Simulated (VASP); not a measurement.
# Si3Ge2 (I4/mmm) in VASP: single point with PBE

Aim: the single point of Si3Ge2 with PBE.

Everything below comes from runs of VASP 6.6.1. Logs are shortened: lines on timing, memory, paths and dates and some standing lists are left out, and cuts for length are marked.

## (1) The cell of the first run

The structure is tetragonal, space group I4/mmm (No. 139). The conventional cell has a = 4.927 Å, b = 4.927 Å, c = 7.541 Å, α = 90.00°, β = 90.00°, γ = 90.00°. Si (site symmetry 4mm) has 2 Si at 2.37 to 2.59 Å and 4 Ge at 2.56 Å within 3.1 Å. Si (site symmetry 4/mmm) has 2 Si at 2.59 Å and 8 Ge at 3.10 Å within 3.4 Å. Ge (site symmetry -4m2) has 8 Si at 2.56 to 3.10 Å and 4 Ge at 3.48 Å within 3.5 Å.

The cell was generated, and may not be a known phase.

## (2) Single point, PBE

File INCAR:

```
PREC = Accurate
ENCUT = 500
EDIFF = 1E-6
ISMEAR = 0
SIGMA = 0.2
LREAL = F
LASPH = T
NELM = 120
ALGO = Normal
ISIF = 2
LWAVE = F
LCHARG = F
GGA = PE
NBANDS = 28
GGA_COMPAT = F
```

File KPOINTS:

```
Automatic mesh
0
Gamma
  4 4 4
```

File POSCAR:

```
Si3Ge2
1.0
   -2.4635888787      2.4635888787      3.7702694909
    2.4635888787     -2.4635888787      3.7702694909
    2.4635888787      2.4635888787     -3.7702694909
Si Ge
3 2
Direct
    0.8429654948      0.8429654948      0.0000000000
    0.1570345052      0.1570345052      0.0000000000
    0.5000000000      0.5000000000      0.0000000000
    0.7500000000      0.2500000000      0.5000000000
    0.2500000000      0.7500000000      0.5000000000
```

Potentials or basis: VASP PAW PBE potentials, release 64 (Si, Ge_d).

Launch:

```
cat potpaw_PBE.64/Si/POTCAR potpaw_PBE.64/Ge_d/POTCAR > POTCAR
mpirun -np 1 vasp_std > vasp.out
```

OUTCAR:

```text
PREC = Accurate
   ENCUT = 500
   EDIFF = 1E-6
   ISMEAR = 0
   LREAL = F
   LASPH = T
   NELM = 120
   ISIF = 2
   GGA = PE

 ion  position               nearest neighbor table
   1  0.843  0.843  0.000-   2 2.37   4 2.56   5 2.56   4 2.56   5 2.56   3 2.59
   2  0.157  0.157  0.000-   1 2.37   5 2.56   4 2.56   4 2.56   5 2.56   3 2.59
   3  0.500  0.500  0.000-   1 2.59   2 2.59
   4  0.750  0.250  0.500-   1 2.56   2 2.56   1 2.56   2 2.56
   5  0.250  0.750  0.500-   1 2.56   2 2.56   1 2.56   2 2.56

  LATTYP: Found a body centered tetragonal cell.
 ALAT       =     4.9271777574
 C/A-ratio  =     1.5303971874

  Lattice vectors:

 A1 = (  -2.4635888787,   2.4635888787,   3.7702694909)
 A2 = (   2.4635888787,  -2.4635888787,   3.7702694909)
 A3 = (   2.4635888787,   2.4635888787,  -3.7702694909)

Analysis of symmetry for initial positions (statically):
=====================================================================
 Subroutine PRICEL returns:
 Original cell was already a primitive cell.

 Routine SETGRP: Setting up the symmetry group for a
 body centered tetragonal supercell.

 Subroutine GETGRP returns: Found 16 space group operations
 (whereof 16 operations were pure point group operations)
 out of a pool of 16 trial point group operations.

The static configuration has the point symmetry D_4h.

Analysis of symmetry for dynamics (positions and initial velocities):
=====================================================================
 Subroutine PRICEL returns:
 Original cell was already a primitive cell.

 Routine SETGRP: Setting up the symmetry group for a
 body centered tetragonal supercell.

 Subroutine GETGRP returns: Found 16 space group operations
 (whereof 16 operations were pure point group operations)
 out of a pool of 16 trial point group operations.

The dynamic configuration has the point symmetry D_4h.

 Subroutine INISYM returns: Found 16 space group operations
 (whereof 16 operations are pure point group operations),
 and found     1 'primitive' translations

----------------------------------------------------------------------------------------

                                     Primitive cell

  volume of cell :      91.5311

  direct lattice vectors                    reciprocal lattice vectors
    -2.463588879  2.463588879  3.770269491     0.000000000  0.202955941  0.132616515
     2.463588879 -2.463588879  3.770269491     0.202955941  0.000000000  0.132616515
     2.463588879  2.463588879 -3.770269491     0.202955941  0.202955941  0.000000000

  length of vectors
     5.133563320  5.133563320  5.133563320     0.242442270  0.242442270  0.287023045

  position of ions in fractional coordinates (direct lattice)
     0.842965495  0.842965495  0.000000000
     0.157034505  0.157034505  0.000000000
     0.500000000  0.500000000  0.000000000
     0.750000000  0.250000000  0.500000000
     0.250000000  0.750000000  0.500000000

  ion indices of the primitive-cell ions
   primitive index   ion index
                 1           1
                 2           2
                 3           3
                 4           4
                 5           5

----------------------------------------------------------------------------------------

 KPOINTS: Automatic mesh

Automatic generation of k-mesh.
 Grid dimensions read from file:
 generate k-points for:    4    4    4

 Generating k-lattice:

  Cartesian coordinates                     Fractional coordinates (reciprocal lattice)
     0.000000000  0.050738985  0.033154129     0.250000000  0.000000000 -0.000000000
     0.050738985  0.000000000  0.033154129     0.000000000  0.250000000 -0.000000000
     0.050738985  0.050738985  0.000000000     0.000000000  0.000000000  0.250000000

  Length of vectors
     0.060610567  0.060610567  0.071755761

  Shift w.r.t. Gamma in fractional coordinates (k-lattice)
     0.000000000  0.000000000  0.000000000

 Subroutine IBZKPT returns following result:
 ===========================================

 Found     13 irreducible k-points:

 Following reciprocal coordinates:
            Coordinates               Weight
  0.000000  0.000000  0.000000      1.000000
  0.250000  0.000000 -0.000000      8.000000
  0.500000  0.000000 -0.000000      4.000000
  0.250000  0.250000 -0.000000      8.000000
  0.500000  0.250000 -0.000000     16.000000
 -0.250000  0.250000  0.000000      4.000000
  0.500000  0.500000 -0.000000      2.000000
  0.250000  0.250000  0.250000      2.000000
 -0.250000  0.250000  0.250000      4.000000
  0.500000  0.500000  0.250000      4.000000
 -0.250000  0.500000  0.250000      8.000000
 -0.250000 -0.250000  0.250000      2.000000
  0.500000  0.500000  0.500000      1.000000
   k-points           NKPTS =     13   k-points in BZ     NKDIM =     13   number of bands    NBANDS=     28
   number of dos      NEDOS =    301   number of ions     NIONS =      5
   total plane-waves  NPLWV =  64000
   dimension x,y,z NGX =    40 NGY =   40 NGZ =   40
   dimension x,y,z NGXF=    80 NGYF=   80 NGZF=   80
   ions per type =               3   2
   NGX,Y,Z   is equivalent  to a cutoff of  12.95, 12.95, 12.95 a.u.
   NGXF,Y,Z  is equivalent  to a cutoff of  25.91, 25.91, 25.91 a.u.
 SYSTEM =  unknown system
   PREC   = accura    normal or accurate (medium, high low for compatibility)
   ISTART =      0    job   : 0-new  1-cont  2-samecut
   ICHARG =      2    charge: 1-file 2-atom 10-const
   ISPIN  =      1    spin polarized calculation?
   LNONCOLLINEAR =      F non collinear calculations
   LSORBIT =      F    spin-orbit coupling
   LASPH  =      T    aspherical Exc in radial PAW
   ENCUT  =  500.0 eV  36.75 Ry    6.06 a.u.   9.36  9.36  9.36*2*pi/ulx,y,z
   NELM   =    120;   NELMIN=  2; NELMDL= -5     # of ELM steps
   EDIFF  = 0.1E-05   stopping-criterion for ELM
   LREAL  =      F    real-space projection
   EDIFFG = 0.1E-04   stopping-criterion for IOM
   NSW    =      0    number of steps for IOM
   IBRION =     -1    ionic relax: 0-MD 1-quasi-New 2-CG
   NFREE  =      0    steps in history (QN), initial steepest desc. (CG)
   ISIF   =      2    stress and relaxation
   ISYM   =      2    0-nonsym 1-usesym 2-fastsym
   POTIM  = 0.5000    time-step for ionic-motion
   TEBEG  =    0.0;   TEEND  =   0.0 temperature during run
   PSTRESS=    0.0 pullay stress
   NELECT =      40.0000    total number of electrons
   NUPDOWN=      -1.0000    fix difference up-down
   EMIN   =  10.00;   EMAX   =-10.00  energy-range for DOS
   EFERMI =   0.00;   METHOD = LEGACY
   ISMEAR =     0;   SIGMA  =   0.20  broadening in eV -4-tet -1-fermi 0-gaus
   EFERMI_NEDOS =   21; number of points for ismear=-14 and -15
   IALGO  =     38    algorithm
   IMIX   =      4    mixing-type and parameters
     AMIX     =   0.40;   BMIX     =  1.00
     AMIX_MAG =   1.60;   BMIX_MAG =  1.00
  volume/ion in A,a.u.               =      18.31       123.54
  Fermi-wavevector in a.u.,A,eV,Ry     =   1.242334  2.347672 20.999164  1.543395
  Thomas-Fermi vector in A             =   2.376693
   LORBIT       =      0    0 simple, 1 ext, 2 COOP (PROOUT), +10 PAW based schemes
   GGA     = PE    functional components
   LHFCALC =     F    Hartree Fock is set to
   AEXX    =    0.0000 exact exchange contribution
   IVDW    =     0    specifies the selected vdW correction
   LEPSILON=     F    determine dielectric tensor
   LRPA    =     F    only Hartree local field effects (RPA)
 non-spin polarized calculation
 Gauss-broadening in eV      SIGMA  =   0.20
  energy-cutoff  :      500.00
  volume of cell :       91.53
 maximum number of plane-waves:      2350
 NGX is ok and might be reduce to    40

 number of electron      40.0000019 magnetization

 Free energy of the ion-electron system (eV)
  ---------------------------------------------------
  ext. energy  EPLUGINS =         0.00000000
  ---------------------------------------------------
  free energy    TOTEN  =       -22.80743493 eV

  energy without entropy =      -22.72374003  energy(sigma->0) =      -22.76558748

 E-fermi :   6.9254     XC(G=0): -10.6050

 val. band max:        6.9111303208   @ k =   0.5000   0.0000  -0.0000
 cond. band min:       6.9288099465   @ k =   0.5000   0.5000   0.2500
 fundamental gap:      0.0176796257
 Fermi energy:         6.9254241370

 k-point     1 :       0.0000    0.0000    0.0000
  band No.  band energies     occupation
      1     -17.6076      2.00000
      2     -17.5925      2.00000
      3     -17.5892      2.00000
      4     -17.5892      2.00000
      5     -17.5818      2.00000
      6     -17.5787      2.00000
[... 20 lines left out ...]
     27      14.2880      0.00000
     28      14.2880      0.00000

 k-point     2 :       0.2500    0.0000   -0.0000
  band No.  band energies     occupation
      1     -17.6037      2.00000
      2     -17.5885      2.00000
      3     -17.5878      2.00000
      4     -17.5875      2.00000
      5     -17.5854      2.00000
      6     -17.5802      2.00000
[... 20 lines left out ...]
     27      12.3243      0.00000
     28      12.3483      0.00000

 k-point     3 :       0.5000    0.0000   -0.0000
  band No.  band energies     occupation
      1     -17.5945      2.00000
      2     -17.5944      2.00000
      3     -17.5843      2.00000
      4     -17.5842      2.00000
      5     -17.5837      2.00000
      6     -17.5837      2.00000
[... 20 lines left out ...]
     27      12.4298      0.00000
     28      13.3267      0.00000

 k-point     4 :       0.2500    0.2500   -0.0000
  band No.  band energies     occupation
      1     -17.5995      2.00000
      2     -17.5908      2.00000
      3     -17.5882      2.00000
      4     -17.5859      2.00000
      5     -17.5841      2.00000
      6     -17.5833      2.00000
[... 20 lines left out ...]
     27      12.3773      0.00000
     28      13.3309      0.00000

 k-point     5 :       0.5000    0.2500   -0.0000
  band No.  band energies     occupation
      1     -17.5987      2.00000
      2     -17.5927      2.00000
      3     -17.5889      2.00000
      4     -17.5861      2.00000
      5     -17.5815      2.00000
      6     -17.5796      2.00000
[... 20 lines left out ...]
     27      12.0640      0.00000
     28      12.7059      0.00000

 k-point     6 :      -0.2500    0.2500    0.0000
  band No.  band energies     occupation
      1     -17.6038      2.00000
      2     -17.5902      2.00000
      3     -17.5864      2.00000
      4     -17.5853      2.00000
      5     -17.5849      2.00000
      6     -17.5825      2.00000
[... 20 lines left out ...]
     27      11.6667      0.00000
     28      13.5753      0.00000

 k-point     7 :       0.5000    0.5000   -0.0000
  band No.  band energies     occupation
      1     -17.6009      2.00000
      2     -17.5928      2.00000
      3     -17.5911      2.00000
      4     -17.5869      2.00000
      5     -17.5805      2.00000
      6     -17.5780      2.00000
[... 20 lines left out ...]
     27      11.2764      0.00000
     28      11.8355      0.00000

 k-point     8 :       0.2500    0.2500    0.2500
  band No.  band energies     occupation
      1     -17.5968      2.00000
      2     -17.5968      2.00000
      3     -17.5891      2.00000
      4     -17.5890      2.00000
      5     -17.5792      2.00000
      6     -17.5792      2.00000
[... 20 lines left out ...]
     27      12.4242      0.00000
     28      12.6013      0.00000

 k-point     9 :      -0.2500    0.2500    0.2500
  band No.  band energies     occupation
      1     -17.5989      2.00000
      2     -17.5901      2.00000
      3     -17.5859      2.00000
      4     -17.5853      2.00000
      5     -17.5826      2.00000
      6     -17.5821      2.00000
[... 20 lines left out ...]
     27      12.6807      0.00000
     28      13.4149      0.00000

 k-point    10 :       0.5000    0.5000    0.2500
  band No.  band energies     occupation
      1     -17.5953      2.00000
      2     -17.5952      2.00000
      3     -17.5869      2.00000
      4     -17.5862      2.00000
      5     -17.5852      2.00000
      6     -17.5817      2.00000
[... 20 lines left out ...]
     27      13.2048      0.00000
     28      13.4074      0.00000

 k-point    11 :      -0.2500    0.5000    0.2500
  band No.  band energies     occupation
      1     -17.5977      2.00000
      2     -17.5918      2.00000
      3     -17.5891      2.00000
      4     -17.5852      2.00000
      5     -17.5850      2.00000
      6     -17.5823      2.00000
[... 20 lines left out ...]
     27      12.5691      0.00000
     28      12.7643      0.00000

 k-point    12 :      -0.2500   -0.2500    0.2500
  band No.  band energies     occupation
      1     -17.6034      2.00000
      2     -17.5930      2.00000
      3     -17.5873      2.00000
      4     -17.5873      2.00000
      5     -17.5863      2.00000
      6     -17.5800      2.00000
[... 20 lines left out ...]
     27      11.7239      0.00000
     28      12.0676      0.00000

 k-point    13 :       0.5000    0.5000    0.5000
  band No.  band energies     occupation
      1     -17.5992      2.00000
      2     -17.5936      2.00000
      3     -17.5909      2.00000
      4     -17.5856      2.00000
      5     -17.5856      2.00000
      6     -17.5814      2.00000
[... 20 lines left out ...]
     27      12.0054      0.00000
     28      12.0055      0.00000

------------------------ aborting loop because EDIFF is reached ----------------------------------------

  FORCE on cell =-STRESS in cart. coord.  units (eV):
  Direction    XX          YY          ZZ          XY          YZ          ZX
  --------------------------------------------------------------------------------------
  -------------------------------------------------------------------------------------
  Total       -0.0202261     -0.0202261     -0.1941184      0.0000000      0.0000000     -0.0000000
  in kB       -0.3540415     -0.3540415     -3.3978822      0.0000000      0.0000000     -0.0000000
  external PRESSURE =      -1.3686551 kB  Pullay stress =       0.0000000 kB

 VOLUME and BASIS-vectors are now :
 -----------------------------------------------------------------------------
  energy-cutoff  :      500.00
  volume of cell :       91.53
      direct lattice vectors                 reciprocal lattice vectors
    -2.463588879  2.463588879  3.770269491     0.000000000  0.202955941  0.132616515
     2.463588879 -2.463588879  3.770269491     0.202955941  0.000000000  0.132616515
     2.463588879  2.463588879 -3.770269491     0.202955941  0.202955941  0.000000000

 POSITION                                       TOTAL-FORCE (eV/Angst)
 -----------------------------------------------------------------------------------
      0.00000      0.00000      6.35641        -0.000000     -0.000000      0.073925
      0.00000      0.00000      1.18412        -0.000000     -0.000000     -0.073925
      0.00000      0.00000      3.77027         0.000000      0.000000      0.000000
     -0.00000      2.46359      1.88513         0.000000      0.000000     -0.000000
      2.46359     -0.00000      1.88513         0.000000      0.000000      0.000000
 -----------------------------------------------------------------------------------
    total drift:                                0.000000     -0.000000     -0.000000

  FREE ENERGIE OF THE ION-ELECTRON SYSTEM (eV)
  ---------------------------------------------------
  free  energy   TOTEN  =       -22.8074349300 eV

  energy  without entropy=      -22.7237400259  energy(sigma->0) =      -22.76558748
```

It took 34 s on 1 thread of Intel Xeon 8481C, shared host; peak memory 0.24 GiB.

What came out:

```
Free energy            : -22.8074 eV
Pressure               : -0.1 GPa
Largest force          : 0.074 eV/Å
Band gap on the k mesh : zero (bands 20 and 21 overlap by 2.62 eV)
```

Forces on the atoms (eV/Å):
```
Si   0.000  0.000  0.074
Si   0.000  0.000 -0.074
Si   0.000  0.000  0.000
Ge   0.000  0.000  0.000
Ge   0.000  0.000  0.000
```

Levels at points of the mesh, in eV from the Fermi level:
```csv
k point,band 17,band 18,band 19,band 20,band 21,band 22,band 23,band 24
"(0.00, 0.00, 0.00)",-3.77,-2.44,-1.95,-1.95,-1.24,-1.24,-1.18,-0.21
"(0.50, 0.00, 0.00)",-4.01,-3.85,-0.56,-0.01,1.11,1.15,2.02,2.94
"(0.50, 0.50, 0.00)",-1.03,0.10,0.32,0.88,1.56,1.58,2.31,3.19
"(0.50, 0.50, 0.50)",-0.65,-0.65,-0.65,0.35,1.83,2.12,2.12,2.61
```

Caveat: the k points lie up to 0.38 Å⁻¹ apart, too coarse for converged energies and pressures of a metal.
